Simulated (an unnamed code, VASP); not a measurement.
**One calculation of Br, two programs**

```
CELL_PARAMETERS angstrom
2.01661 1.16429 6.23761
-2.01661 1.16429 6.23761
0.00000 -2.32858 6.23761
ATOMIC_POSITIONS crystal
Br 0.00000 0.00000 0.00000
Br 0.22322 0.22322 0.22322
Br 0.77678 0.77678 0.77678
```

Alike in both runs: functional PBE; k mesh 15 × 15 × 15; occupations gaussian, width 0.1 eV; no spin polarisation.

The unnamed code relaxed the structure, and its values are those at the end. VASP's run is a single point on that final structure, the one shown.

```csv
,VASP,unnamed code
version,VASP 6.6.1,unnamed code
potentials or method,"VASP PAW PBE potentials, release 64 (Br)","scalar-relativistic, plane waves, PAW"
plane-wave cutoff (eV),520,420
valence electrons in the cell,21,21
```

|  | VASP | unnamed code | unnamed code less VASP |
| --- | --- | --- | --- |
| gap on the k mesh at the Fermi level (eV) | none | none | - |
| pressure (GPa) | 0.0 | 0.0 | 0.00 |
| rms of the force components (eV/Å) | 0.003 | 0.003 | +0.0001 |

A gap of «none» marks a metal or a gap that the smearing closes.
